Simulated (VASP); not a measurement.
# ZrMo3C (R-3m) in VASP: single point with PBE

Aim: the single point of ZrMo3C with PBE.

Everything below comes from runs of VASP 6.6.1. Logs are shortened: lines on timing, memory, paths and dates and some standing lists are left out, and cuts for length are marked.

## 1. The cell of the first run

Symmetry: R-3m, No. 166, trigonal system. Conventional cell: a = 5.913 Å, b = 5.913 Å, c = 7.563 Å, α = 90.00°, β = 90.00°, γ = 120.00°. Zr (site symmetry -3m) has 12 Mo at 2.96 to 3.04 Å and 8 C at 3.64 to 3.78 Å within 3.9 Å. Within 2.8 Å of Mo (site symmetry 2/m) lie 2 C at 2.12 Å. Within 2.8 Å of C (site symmetry -3m) lie 6 Mo at 2.12 Å.

The cell was generated, and may not be a known phase.

## 2. Single point, PBE

Contents of INCAR:

```
PREC = Accurate
ENCUT = 600
EDIFF = 1E-6
ISMEAR = 0
SIGMA = 0.2
LREAL = False
LASPH = True
NELM = 120
ALGO = Normal
ISIF = 2
LWAVE = False
LCHARG = False
GGA = PE
NBANDS = 37
GGA_COMPAT = False
```

Contents of KPOINTS:

```
regular mesh
0
Gamma
  4 4 4
```

Contents of POSCAR:

```
ZrMo3C
1.0
    2.9562518448      1.7067927975      2.5211195967
   -2.9562518448      1.7067927975      2.5211195967
    0.0000000000     -3.4135855976      2.5211195950
Zr Mo C
1 3 1
Direct
    0.0000000000      0.0000000000      0.0000000000
    0.5000000000      0.5000000000      0.0000000000
    0.0000000000      0.5000000000      0.5000000000
    0.5000000000      0.0000000000      0.5000000000
    0.5000000000      0.5000000000      0.5000000000
```

Potentials or basis: VASP PAW PBE potentials, release 64 (Zr_sv, Mo_sv, C).

On the command line:

```bash
cat potpaw_PBE.64/Zr_sv/POTCAR potpaw_PBE.64/Mo_sv/POTCAR potpaw_PBE.64/C/POTCAR > POTCAR
mpirun -np 1 vasp_std > vasp.out
```

OUTCAR:

```text
PREC = Accurate
   ENCUT = 600
   EDIFF = 1E-6
   ISMEAR = 0
   LREAL = False
   LASPH = True
   NELM = 120
   ISIF = 2
   GGA = PE

 ion  position               nearest neighbor table
   1  0.000  0.000  0.000-   3 2.96   4 2.96   3 2.96   4 2.96   2 2.96   2 2.96   2 3.04   2 3.04
                             3 3.04   4 3.04   4 3.04   3 3.04
   2  0.500  0.500  0.000-   5 2.12   5 2.12   4 2.96   3 2.96   4 2.96   3 2.96   1 2.96   1 2.96
                             1 3.04   1 3.04   3 3.04   4 3.04   3 3.04   4 3.04
   3  0.000  0.500  0.500-   5 2.12   5 2.12   2 2.96   1 2.96   2 2.96   1 2.96   4 2.96   4 2.96
                             4 3.04   4 3.04   2 3.04   1 3.04   2 3.04   1 3.04
   4  0.500  0.000  0.500-   5 2.12   5 2.12   2 2.96   2 2.96   1 2.96   1 2.96   3 2.96   3 2.96
                             3 3.04   3 3.04   2 3.04   1 3.04   1 3.04   2 3.04
   5  0.500  0.500  0.500-   3 2.12   4 2.12   4 2.12   3 2.12   2 2.12   2 2.12

  LATTYP: Found a trigonal (rhomboedric) cell.
 ALAT       =     4.2436553400
 COS(alpha) =     0.0294170780

  Lattice vectors:

 A1 = (   2.9562518448,   1.7067927975,   2.5211195967)
 A2 = (  -2.9562518448,   1.7067927975,   2.5211195967)
 A3 = (   0.0000000000,  -3.4135855976,   2.5211195950)

Analysis of symmetry for initial positions (statically):
=====================================================================
 Subroutine PRICEL returns:
 Original cell was already a primitive cell.

 Routine SETGRP: Setting up the symmetry group for a
 trigonal (rhombohedral) supercell.

 Subroutine GETGRP returns: Found 12 space group operations
 (whereof 12 operations were pure point group operations)
 out of a pool of 12 trial point group operations.

The static configuration has the point symmetry D_3d.

Analysis of symmetry for dynamics (positions and initial velocities):
=====================================================================
 Subroutine PRICEL returns:
 Original cell was already a primitive cell.

 Routine SETGRP: Setting up the symmetry group for a
 trigonal (rhombohedral) supercell.

 Subroutine GETGRP returns: Found 12 space group operations
 (whereof 12 operations were pure point group operations)
 out of a pool of 12 trial point group operations.

The dynamic configuration has the point symmetry D_3d.

 Subroutine INISYM returns: Found 12 space group operations
 (whereof 12 operations are pure point group operations),
 and found     1 'primitive' translations

----------------------------------------------------------------------------------------

                                     Primitive cell

  volume of cell :      76.3250

  direct lattice vectors                    reciprocal lattice vectors
     2.956251845  1.706792797  2.521119597     0.169133087  0.097649033  0.132216391
    -2.956251845  1.706792797  2.521119597    -0.169133087  0.097649033  0.132216391
     0.000000000 -3.413585598  2.521119595     0.000000000 -0.195298066  0.132216391

  length of vectors
     4.243655340  4.243655340  4.243655340     0.235844247  0.235844247  0.235844247

  position of ions in fractional coordinates (direct lattice)
     0.000000000  0.000000000  0.000000000
     0.500000000  0.500000000  0.000000000
     0.000000000  0.500000000  0.500000000
     0.500000000  0.000000000  0.500000000
     0.500000000  0.500000000  0.500000000

  ion indices of the primitive-cell ions
   primitive index   ion index
                 1           1
                 2           2
                 3           3
                 4           4
                 5           5

----------------------------------------------------------------------------------------

 KPOINTS: regular mesh

Automatic generation of k-mesh.
 Grid dimensions read from file:
 generate k-points for:    4    4    4

 Generating k-lattice:

  Cartesian coordinates                     Fractional coordinates (reciprocal lattice)
     0.042283272  0.024412258  0.033054098     0.250000000  0.000000000  0.000000000
    -0.042283272  0.024412258  0.033054098     0.000000000  0.250000000  0.000000000
     0.000000000 -0.048824517  0.033054098     0.000000000  0.000000000  0.250000000

  Length of vectors
     0.058961062  0.058961062  0.058961062

  Shift w.r.t. Gamma in fractional coordinates (k-lattice)
     0.000000000  0.000000000  0.000000000

 Subroutine IBZKPT returns following result:
 ===========================================

 Found     13 irreducible k-points:

 Following reciprocal coordinates:
            Coordinates               Weight
  0.000000  0.000000  0.000000      1.000000
  0.250000  0.000000  0.000000      6.000000
  0.500000  0.000000  0.000000      3.000000
  0.250000  0.250000  0.000000      6.000000
  0.500000  0.250000 -0.000000     12.000000
 -0.250000  0.250000  0.000000      6.000000
  0.500000  0.500000  0.000000      3.000000
  0.250000  0.250000  0.250000      2.000000
  0.500000  0.250000  0.250000      6.000000
 -0.250000  0.250000  0.250000      6.000000
  0.500000  0.500000  0.250000      6.000000
 -0.250000  0.500000  0.250000      6.000000
  0.500000  0.500000  0.500000      1.000000
   k-points           NKPTS =     13   k-points in BZ     NKDIM =     13   number of bands    NBANDS=     37
   number of dos      NEDOS =    301   number of ions     NIONS =      5
   total plane-waves  NPLWV =  46656
   dimension x,y,z NGX =    36 NGY =   36 NGZ =   36
   dimension x,y,z NGXF=    72 NGYF=   72 NGZF=   72
   ions per type =               1   3   1
   NGX,Y,Z   is equivalent  to a cutoff of  14.10, 14.10, 14.10 a.u.
   NGXF,Y,Z  is equivalent  to a cutoff of  28.21, 28.21, 28.21 a.u.
 SYSTEM =  unknown system
   PREC   = accura    normal or accurate (medium, high low for compatibility)
   ISTART =      0    job   : 0-new  1-cont  2-samecut
   ICHARG =      2    charge: 1-file 2-atom 10-const
   ISPIN  =      1    spin polarized calculation?
   LNONCOLLINEAR =      F non collinear calculations
   LSORBIT =      F    spin-orbit coupling
   LASPH  =      T    aspherical Exc in radial PAW
   ENCUT  =  600.0 eV  44.10 Ry    6.64 a.u.   8.48  8.48  8.48*2*pi/ulx,y,z
   NELM   =    120;   NELMIN=  2; NELMDL= -5     # of ELM steps
   EDIFF  = 0.1E-05   stopping-criterion for ELM
   LREAL  =      F    real-space projection
   EDIFFG = 0.1E-04   stopping-criterion for IOM
   NSW    =      0    number of steps for IOM
   IBRION =     -1    ionic relax: 0-MD 1-quasi-New 2-CG
   NFREE  =      0    steps in history (QN), initial steepest desc. (CG)
   ISIF   =      2    stress and relaxation
   ISYM   =      2    0-nonsym 1-usesym 2-fastsym
   POTIM  = 0.5000    time-step for ionic-motion
   TEBEG  =    0.0;   TEEND  =   0.0 temperature during run
   PSTRESS=    0.0 pullay stress
   NELECT =      58.0000    total number of electrons
   NUPDOWN=      -1.0000    fix difference up-down
   EMIN   =  10.00;   EMAX   =-10.00  energy-range for DOS
   EFERMI =   0.00;   METHOD = LEGACY
   ISMEAR =     0;   SIGMA  =   0.20  broadening in eV -4-tet -1-fermi 0-gaus
   EFERMI_NEDOS =   21; number of points for ismear=-14 and -15
   IALGO  =     38    algorithm
   IMIX   =      4    mixing-type and parameters
     AMIX     =   0.40;   BMIX     =  1.00
     AMIX_MAG =   1.60;   BMIX_MAG =  1.00
  volume/ion in A,a.u.               =      15.27       103.01
  Fermi-wavevector in a.u.,A,eV,Ry     =   1.493924  2.823107 30.365606  2.231809
  Thomas-Fermi vector in A             =   2.606262
   LORBIT       =      0    0 simple, 1 ext, 2 COOP (PROOUT), +10 PAW based schemes
   GGA     = PE    functional components
   LHFCALC =     F    Hartree Fock is set to
   AEXX    =    0.0000 exact exchange contribution
   IVDW    =     0    specifies the selected vdW correction
   LEPSILON=     F    determine dielectric tensor
   LRPA    =     F    only Hartree local field effects (RPA)
 non-spin polarized calculation
 Gauss-broadening in eV      SIGMA  =   0.20
  energy-cutoff  :      600.00
  volume of cell :       76.33
 maximum number of plane-waves:      2564
 NGX is ok and might be reduce to    36

 number of electron      58.0000006 magnetization

 Free energy of the ion-electron system (eV)
  ---------------------------------------------------
  ext. energy  EPLUGINS =         0.00000000
  ---------------------------------------------------
  free energy    TOTEN  =       -50.51643301 eV

  energy without entropy =      -50.41112778  energy(sigma->0) =      -50.46378039

 E-fermi :  10.8517     XC(G=0): -12.6658

 val. band max:       10.8473418586   @ k =   0.2500   0.2500   0.0000
 cond. band min:      10.8552622393   @ k =   0.5000   0.5000   0.2500
 fundamental gap:      0.0079203807
 Fermi energy:        10.8516541267

 k-point     1 :       0.0000    0.0000    0.0000
  band No.  band energies     occupation
      1     -50.0108      2.00000
      2     -49.8914      2.00000
      3     -49.8914      2.00000
      4     -37.5222      2.00000
      5     -24.4299      2.00000
      6     -24.3570      2.00000
[... 29 lines left out ...]
     36      15.1213      0.00000
     37      15.1213      0.00000

 k-point     2 :       0.2500    0.0000    0.0000
  band No.  band energies     occupation
      1     -49.9956      2.00000
      2     -49.9067      2.00000
      3     -49.8913      2.00000
      4     -37.5228      2.00000
      5     -24.3749      2.00000
      6     -24.3133      2.00000
[... 29 lines left out ...]
     36      14.1768      0.00000
     37      14.1892      0.00000

 k-point     3 :       0.5000    0.0000    0.0000
  band No.  band energies     occupation
      1     -49.9709      2.00000
      2     -49.9314      2.00000
      3     -49.8912      2.00000
      4     -37.5234      2.00000
      5     -24.3167      2.00000
      6     -24.2559      2.00000
[... 29 lines left out ...]
     36      13.6630      0.00000
     37      13.6833      0.00000

 k-point     4 :       0.2500    0.2500    0.0000
  band No.  band energies     occupation
      1     -49.9843      2.00000
      2     -49.9078      2.00000
      3     -49.9013      2.00000
      4     -37.5228      2.00000
      5     -24.4169      2.00000
      6     -24.2913      2.00000
[... 29 lines left out ...]
     36      14.1107      0.00000
     37      14.6273      0.00000

 k-point     5 :       0.5000    0.2500   -0.0000
  band No.  band energies     occupation
      1     -49.9596      2.00000
      2     -49.9312      2.00000
      3     -49.9024      2.00000
      4     -37.5231      2.00000
      5     -24.3907      2.00000
      6     -24.2367      2.00000
[... 29 lines left out ...]
     36      14.0106      0.00000
     37      14.4515      0.00000

 k-point     6 :      -0.2500    0.2500    0.0000
  band No.  band energies     occupation
      1     -49.9800      2.00000
      2     -49.9147      2.00000
      3     -49.8987      2.00000
      4     -37.5231      2.00000
      5     -24.3692      2.00000
      6     -24.3006      2.00000
[... 29 lines left out ...]
     36      13.8655      0.00000
     37      14.7223      0.00000

 k-point     7 :       0.5000    0.5000    0.0000
  band No.  band energies     occupation
      1     -49.9379      2.00000
      2     -49.9309      2.00000
      3     -49.9241      2.00000
      4     -37.5228      2.00000
      5     -24.4482      2.00000
      6     -24.2228      2.00000
[... 29 lines left out ...]
     36      13.5063      0.00000
     37      14.4734      0.00000

 k-point     8 :       0.2500    0.2500    0.2500
  band No.  band energies     occupation
      1     -49.9777      2.00000
      2     -49.9077      2.00000
      3     -49.9077      2.00000
      4     -37.5223      2.00000
      5     -24.5280      2.00000
      6     -24.1923      2.00000
[... 29 lines left out ...]
     36      14.0989      0.00000
     37      14.8580      0.00000

 k-point     9 :       0.5000    0.2500    0.2500
  band No.  band energies     occupation
      1     -49.9561      2.00000
      2     -49.9291      2.00000
      3     -49.9075      2.00000
      4     -37.5222      2.00000
      5     -24.5440      2.00000
      6     -24.1784      2.00000
[... 29 lines left out ...]
     36      14.0290      0.00000
     37      14.3929      0.00000

 k-point    10 :      -0.2500    0.2500    0.2500
  band No.  band energies     occupation
      1     -49.9688      2.00000
      2     -49.9167      2.00000
      3     -49.9077      2.00000
      4     -37.5228      2.00000
      5     -24.4772      2.00000
      6     -24.1874      2.00000
[... 29 lines left out ...]
     36      13.7763      0.00000
     37      14.3739      0.00000

 k-point    11 :       0.5000    0.5000    0.2500
  band No.  band energies     occupation
      1     -49.9419      2.00000
      2     -49.9266      2.00000
      3     -49.9240      2.00000
      4     -37.5217      2.00000
      5     -24.6101      2.00000
      6     -24.2348      2.00000
[... 29 lines left out ...]
     36      14.0907      0.00000
     37      14.2910      0.00000

 k-point    12 :      -0.2500    0.5000    0.2500
  band No.  band energies     occupation
      1     -49.9474      2.00000
      2     -49.9335      2.00000
      3     -49.9119      2.00000
      4     -37.5225      2.00000
      5     -24.5193      2.00000
      6     -24.1716      2.00000
[... 29 lines left out ...]
     36      13.9639      0.00000
     37      14.1820      0.00000

 k-point    13 :       0.5000    0.5000    0.5000
  band No.  band energies     occupation
      1     -49.9444      2.00000
      2     -49.9238      2.00000
      3     -49.9238      2.00000
      4     -37.5205      2.00000
      5     -24.7116      2.00000
      6     -24.2518      2.00000
[... 29 lines left out ...]
     36      14.0274      0.00000
     37      14.6477      0.00000

------------------------ aborting loop because EDIFF is reached ----------------------------------------

  FORCE on cell =-STRESS in cart. coord.  units (eV):
  Direction    XX          YY          ZZ          XY          YZ          ZX
  --------------------------------------------------------------------------------------
  -------------------------------------------------------------------------------------
  Total        0.2169214      0.2169214     -0.1117184      0.0000000      0.0000000      0.0000000
  in kB        4.5535082      4.5535082     -2.3451374      0.0000000      0.0000000      0.0000000
  external PRESSURE =       2.2539596 kB  Pullay stress =       0.0000000 kB

 VOLUME and BASIS-vectors are now :
 -----------------------------------------------------------------------------
  energy-cutoff  :      600.00
  volume of cell :       76.33
      direct lattice vectors                 reciprocal lattice vectors
     2.956251845  1.706792797  2.521119597     0.169133087  0.097649033  0.132216391
    -2.956251845  1.706792797  2.521119597    -0.169133087  0.097649033  0.132216391
     0.000000000 -3.413585598  2.521119595     0.000000000 -0.195298066  0.132216391

 POSITION                                       TOTAL-FORCE (eV/Angst)
 -----------------------------------------------------------------------------------
      0.00000      0.00000      0.00000         0.000000     -0.000000     -0.000000
      0.00000      1.70679      2.52112        -0.000000     -0.000000      0.000000
     -1.47813     -0.85340      2.52112         0.000000      0.000000     -0.000000
      1.47813     -0.85340      2.52112         0.000000      0.000000      0.000000
      0.00000     -0.00000      3.78168         0.000000      0.000000     -0.000000
 -----------------------------------------------------------------------------------
    total drift:                               -0.000000     -0.000000      0.000000

  FREE ENERGIE OF THE ION-ELECTRON SYSTEM (eV)
  ---------------------------------------------------
  free  energy   TOTEN  =       -50.5164330071 eV

  energy  without entropy=      -50.4111277790  energy(sigma->0) =      -50.46378039
```

Run time: 58 s. Hardware: 1 thread of Intel Xeon 8481C, shared host; peak memory 0.22 GiB.

What came out:

```yaml
Free_energy: -50.5164 eV
Pressure: 0.2 GPa
Band_gap_on_the_k_mesh: zero (bands 29 and 30 overlap by 1.24 eV)
```

Stress tensor (GPa, compression positive):
```
 0.46  0.00  0.00
 0.00  0.46  0.00
 0.00  0.00 -0.23
```

Levels at points of the mesh, in eV from the Fermi level:
```tsv
k point	band 26	band 27	band 28	band 29	band 30	band 31	band 32	band 33
(0.00, 0.00, 0.00)	-1.70	-0.94	-0.38	-0.38	1.13	1.13	2.87	3.31
(0.50, 0.00, 0.00)	-1.93	-1.75	-0.21	0.54	0.71	0.81	1.43	1.51
(0.50, 0.50, 0.00)	-1.63	-1.54	-1.16	-0.77	-0.70	0.25	0.98	1.19
(0.50, 0.50, 0.50)	-1.13	-0.73	-0.06	-0.06	0.91	1.30	1.30	2.73
```

Caveat: the k points lie up to 0.37 Å⁻¹ apart, too coarse for converged energies and pressures of a metal.
